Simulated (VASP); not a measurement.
# Rh (P6_3/mmc) in VASP: further runs, part 2 of 2

VASP 6.6.1. Earlier steps stand in the parts before.

### 4 Single point, PBEsol

This run uses another cell than the first one, of 12.78 Å³/atom.

File INCAR:

```
PREC     = Accurate       # precision mode
ENCUT    = 520            # plane-wave cutoff, eV
EDIFF    = 1E-6           # SCF threshold, eV
ISMEAR   = -1             # smearing method
SIGMA    = 0.05           # smearing width, eV
LREAL    = False          # projectors in reciprocal space
LASPH    = True           # aspherical terms in the spheres
NELM     = 80             # most SCF steps
ALGO     = Normal         # electronic algorithm
ISIF     = 2              # what is computed and relaxed
LWAVE    = False          # write WAVECAR
LCHARG   = True           # write CHGCAR
GGA      = PS             # functional
LELF     = True           # ELF
LVHAR    = True         
NBANDS   = 22             # bands
```

File KPOINTS:

```
regular mesh
0
Gamma
  11 11 6
```

File POSCAR:

```
Rh
1.0
    2.6322390405      0.0000000000      0.0000000000
   -1.3161195202      2.2795858779      0.0000000000
    0.0000000000      0.0000000000      4.2599586703
Rh
2
Direct
    0.3333333333      0.6666666667      0.2500000000
    0.6666666667      0.3333333333      0.7500000000
```

Potentials or basis: VASP PAW PBE potentials, release 64 (Rh_pv).

Launch:

```sh
cat potpaw_PBE.64/Rh_pv/POTCAR > POTCAR
mpirun -np 1 vasp_std > vasp.out
```

OUTCAR:

```text
PREC = Accurate
   ENCUT = 520
   EDIFF = 1E-6
   ISMEAR = -1
   LREAL = False
   LASPH = True
   NELM = 80
   ISIF = 2
   GGA = PS

 ion  position               nearest neighbor table
   1  0.333  0.667  0.250-   2 2.62   2 2.62   2 2.62   2 2.62   2 2.62   2 2.62
   2  0.667  0.333  0.750-   1 2.62   1 2.62   1 2.62   1 2.62   1 2.62   1 2.62

  LATTYP: Found a hexagonal cell.
 ALAT       =     2.6322390405
 C/A-ratio  =     1.6183783481

  Lattice vectors:

 A1 = (   2.6322390405,   0.0000000000,   0.0000000000)
 A2 = (  -1.3161195202,   2.2795858779,   0.0000000000)
 A3 = (   0.0000000000,   0.0000000000,   4.2599586703)

Analysis of symmetry for initial positions (statically):
=====================================================================
 Subroutine PRICEL returns:
 Original cell was already a primitive cell.

 Routine SETGRP: Setting up the symmetry group for a
 hexagonal supercell.

 Subroutine GETGRP returns: Found 24 space group operations
 (whereof 12 operations were pure point group operations)
 out of a pool of 24 trial point group operations.

The static configuration has the point symmetry D_3d.
 The point group associated with its full space group is D_6h.

Analysis of symmetry for dynamics (positions and initial velocities):
=====================================================================
 Subroutine PRICEL returns:
 Original cell was already a primitive cell.

 Routine SETGRP: Setting up the symmetry group for a
 hexagonal supercell.

 Subroutine GETGRP returns: Found 24 space group operations
 (whereof 12 operations were pure point group operations)
 out of a pool of 24 trial point group operations.

The dynamic configuration has the point symmetry D_3d.
 The point group associated with its full space group is D_6h.

 Subroutine INISYM returns: Found 24 space group operations
 (whereof 12 operations are pure point group operations),
[... 104 lines left out ...]
   POTIM  = 0.5000    time-step for ionic-motion
   TEBEG  =    0.0;   TEEND  =   0.0 temperature during run
   PSTRESS=    0.0 pullay stress
   NELECT =      30.0000    total number of electrons
   NUPDOWN=      -1.0000    fix difference up-down
   EMIN   =  10.00;   EMAX   =-10.00  energy-range for DOS
   EFERMI =   0.00;   METHOD = LEGACY
   ISMEAR =    -1;   SIGMA  =   0.05  broadening in eV -4-tet -1-fermi 0-gaus
   EFERMI_NEDOS =   21; number of points for ismear=-14 and -15
   IALGO  =     38    algorithm
   IMIX   =      4    mixing-type and parameters
     AMIX     =   0.40;   BMIX     =  1.00
     AMIX_MAG =   1.60;   BMIX_MAG =  1.00
  volume/ion in A,a.u.               =      12.78        86.25
  Fermi-wavevector in a.u.,A,eV,Ry     =   1.726844  3.263261 40.572425  2.981989
  Thomas-Fermi vector in A             =   2.802079
   LORBIT       =      0    0 simple, 1 ext, 2 COOP (PROOUT), +10 PAW based schemes
   GGA     = PS    functional components
   LHFCALC =     F    Hartree Fock is set to
   AEXX    =    0.0000 exact exchange contribution
   IVDW    =     0    specifies the selected vdW correction
   LEPSILON=     F    determine dielectric tensor
   LRPA    =     F    only Hartree local field effects (RPA)
 non-spin polarized calculation
  energy-cutoff  :      520.00
  volume of cell :       25.56
 maximum number of plane-waves:       702
 NGX is ok and might be reduce to    20

 number of electron      29.9999993 magnetization

 Free energy of the ion-electron system (eV)
  ---------------------------------------------------
  ext. energy  EPLUGINS =         0.00000000
  ---------------------------------------------------
  free energy    TOTEN  =       -16.11040799 eV

  energy without entropy =      -16.08522483  energy(sigma->0) =      -16.09781641

 E-fermi :  13.2534     XC(G=0): -14.6915

 val. band max:       13.2441099574   @ k =   0.0909   0.0000   0.3333
 cond. band min:      13.2592626022   @ k =   0.3636   0.0000   0.0000
 fundamental gap:      0.0151526449
 Fermi energy:        13.2534161101

 k-point     1 :       0.0000    0.0000    0.0000
  band No.  band energies     occupation
      1     -34.2601      2.00000
      2     -33.4210      2.00000
      3     -33.4210      2.00000
      4     -33.2931      2.00000
      5     -33.2853      2.00000
      6     -33.2853      2.00000
[... 589 lines left out ...]
     21      30.1213      0.00000
     22      31.0338      0.00000

 [... further k-points ...]
[... 5 lines left out ...]
  --------------------------------------------------------------------------------------
  -------------------------------------------------------------------------------------
  Total        3.1793894      3.1793894      3.1838513      0.0000000      0.0000000      0.0000000
  in kB      199.2817958    199.2817958    199.5614645      0.0000000      0.0000000      0.0000000
  external PRESSURE =     199.3750187 kB  Pullay stress =       0.0000000 kB

 VOLUME and BASIS-vectors are now :
 -----------------------------------------------------------------------------
  energy-cutoff  :      520.00
  volume of cell :       25.56
      direct lattice vectors                 reciprocal lattice vectors
     2.632239041  0.000000000  0.000000000     0.379904706  0.219338085  0.000000000
    -1.316119520  2.279585878  0.000000000     0.000000000  0.438676169  0.000000000
     0.000000000  0.000000000  4.259958670     0.000000000  0.000000000  0.234744061

 POSITION                                       TOTAL-FORCE (eV/Angst)
 -----------------------------------------------------------------------------------
     -0.00000      1.51972      1.06499        -0.000000     -0.000000      0.000000
      1.31612      0.75986      3.19497         0.000000      0.000000      0.000000
 -----------------------------------------------------------------------------------
    total drift:                                0.000000     -0.000000      0.000000

  FREE ENERGIE OF THE ION-ELECTRON SYSTEM (eV)
  ---------------------------------------------------
  free  energy   TOTEN  =       -16.1104079851 eV

  energy  without entropy=      -16.0852248271  energy(sigma->0) =      -16.09781641
```

OSZICAR:

```text
N       E                     dE             d eps       ncg     rms          rms(c)
DAV:   1     0.327995753234E+03    0.32800E+03   -0.18899E+04  2824   0.161E+03
DAV:   2    -0.975009345420E+01   -0.33775E+03   -0.32544E+03  2930   0.479E+02
DAV:   3    -0.172382382660E+02   -0.74881E+01   -0.74488E+01  3296   0.802E+01
DAV:   4    -0.172867306313E+02   -0.48492E-01   -0.48488E-01  3106   0.653E+00
DAV:   5    -0.172874699720E+02   -0.73934E-03   -0.73934E-03  3338   0.831E-01    0.191E+01
DAV:   6    -0.161766874471E+02    0.11108E+01   -0.23542E+00  3074   0.167E+01    0.667E+00
DAV:   7    -0.161195447467E+02    0.57143E-01   -0.90882E-02  3344   0.286E+00    0.253E+00
DAV:   8    -0.161111390942E+02    0.84057E-02   -0.13895E-02  2966   0.140E+00    0.573E-01
DAV:   9    -0.161103973024E+02    0.74179E-03   -0.50578E-04  3284   0.277E-01    0.416E-02
DAV:  10    -0.161104080054E+02   -0.10703E-04   -0.69716E-06  3260   0.262E-02    0.108E-02
DAV:  11    -0.161104079851E+02    0.20361E-07   -0.13685E-06  2252   0.128E-02
   1 F= -.16110408E+02 E0= -.16097816E+02  d E =-.251832E-01
```

It took 21 s on 1 thread of Intel Xeon Platinum 8559C (Emerald Rapids), shared host; peak memory 0.15 GiB.

What came out:

- Free energy: -16.1104 eV
- Pressure: 19.9 GPa
- Band gap on the k mesh: zero (bands 15 and 16 overlap by 2.69 eV)

Caveat: the cell stands under pressure; the PAW data sets were made with another functional, which shifts forces and pressure a little.

### 5 Single point, PBEsol

This run uses another cell than the first one, of 13.13 Å³/atom.

File INCAR:

```
PREC = Accurate ; ENCUT = 520
EDIFF = 1E-7 ; ISMEAR = -1
SIGMA = 0.05 ; LREAL = F
LASPH = T ; NELM = 100
ALGO = Normal ; ISIF = 2
LWAVE = F ; LCHARG = F
GGA = PS ; NBANDS = 22
```

File KPOINTS:

```
Automatic mesh
0
Gamma
  11 11 6
```

File POSCAR:

```
Rh
1.0
    2.6569966160      0.0000000000      0.0000000000
   -1.3284983080      2.3010265672      0.0000000000
    0.0000000000      0.0000000000      4.2967600995
Rh
2
Direct
    0.3333333333      0.6666666667      0.2500000000
    0.6666666667      0.3333333333      0.7500000000
```

Launch:

```sh
cat potpaw_PBE.64/Rh_pv/POTCAR > POTCAR
mpirun -np 1 vasp_std > vasp.out
```

Wall time 16 s (1 thread of Intel Xeon Platinum 8559C (Emerald Rapids), shared host); peak memory 0.15 GiB.

It converged, with:

```yaml
Free_energy: -16.1764 eV
Pressure: 9.9 GPa
Band_gap_on_the_k_mesh: zero (bands 15 and 16 overlap by 2.57 eV)
```

Levels at points of the mesh, in eV from the Fermi level:
| k point | band 12 | band 13 | band 14 | band 15 | band 16 | band 17 | band 18 | band 19 |
| --- | --- | --- | --- | --- | --- | --- | --- | --- |
| (0.00, 0.00, 0.00) | -2.71 | -2.71 | -2.06 | -2.06 | 0.15 | 0.15 | 0.60 | 9.05 |
| (0.00, 0.00, 0.50) | -3.39 | -3.39 | -3.39 | -0.46 | -0.46 | -0.46 | -0.46 | 14.95 |

Caveat: the cell stands under pressure; the PAW data sets were made with another functional, which shifts forces and pressure a little.

### 6 Summary

```csv
level,cell,k mesh,grid for exact exchange (PRECFOCK),share of exact exchange,screening parameter,gap on the mesh (eV),pressure (GPa)
HSE06,"a = 2.749, b = 2.749, c = 4.458 Å, angles 90.0, 90.0, 120.0°, 2 atoms",6 × 6 × 4,Normal,0.25,0.2079 1/Å,none,-17.9
PBEsol,"a = 2.611, b = 2.611, c = 4.228 Å, angles 90.0, 90.0, 120.0°, 2 atoms",11 × 11 × 6,-,-,-,none,29.9
PBEsol,"a = 2.632, b = 2.632, c = 4.260 Å, angles 90.0, 90.0, 120.0°, 2 atoms",11 × 11 × 6,-,-,-,none,19.9
PBEsol,"a = 2.657, b = 2.657, c = 4.297 Å, angles 90.0, 90.0, 120.0°, 2 atoms",11 × 11 × 6,-,-,-,none,9.9
```

Alike in all rows: task single point; potentials or basis VASP PAW PBE potentials, release 64 (Rh_pv); no spin polarisation; cutoff (eV) 520; smearing fermi-dirac 0.05 eV.

Caveats: some runs use coarse meshes; the PAW data sets were made with another functional, which shifts forces and pressure a little; the cell stands under pressure (at least some runs).

Total energies depend on the potentials used, so only differences within one code and one set of settings carry meaning.

The gap in the log of VASP goes by the Fermi energy; the results here count the filled bands.